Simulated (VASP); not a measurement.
A run of VASP 6.6.1 is set up as follows.

File INCAR:

```
SYSTEM = Rh
PREC = Accurate ; ENCUT = 500
EDIFF = 1E-7 ; ISMEAR = -1
SIGMA = 0.02 ; LREAL = .False.
LASPH = .True. ; NELM = 120
ALGO = Normal ; ISIF = 3
LWAVE = .False. ; LCHARG = .False.
LDIPOL = .True. ; IDIPOL = 3
DIPOL = 0.5 0.5 0.462 ; GGA = PE
IBRION = 2 ; NSW = 32
EDIFFG = -0.01 ; GGA_COMPAT = .False.
NELMIN = 4 ; NELMDL = -8
```

KPOINTS

```
Automatic mesh
0
Gamma
  15 15 1
  0 0 0
```

POSCAR

```
Rh
1.0
    2.5514810082      0.0000000000      0.0000000000
   -1.2757405041      2.2096473704      0.0000000000
    0.0000000000      0.0000000000     23.8000000000
Rh
1
Direct
    0.0000000000      0.0000000000      0.4621848740
```

Potentials or basis: VASP PAW PBE potentials, release 64 (Rh_pv).

The run is started by

```bash
$ cat potpaw_PBE.64/Rh_pv/POTCAR > POTCAR
$ mpirun -np 1 vasp_std > vasp.out
```

Task: Predict the band gap on the k mesh.

Result: Zero (an odd number of electrons rules out a gap without spin polarisation).

Final structure:
```
Rh
1.0
     2.55148    0.00000    0.00000
    -1.27574    2.20965    0.00000
     0.00000    0.00000   23.80000
Rh
1
Direct
  0.00000 0.00000 0.46218
```

Timing: the PBE cell relaxation behind this took 69 s on one MPI rank of Intel Xeon 8481C. The host was shared, so the time is rough.
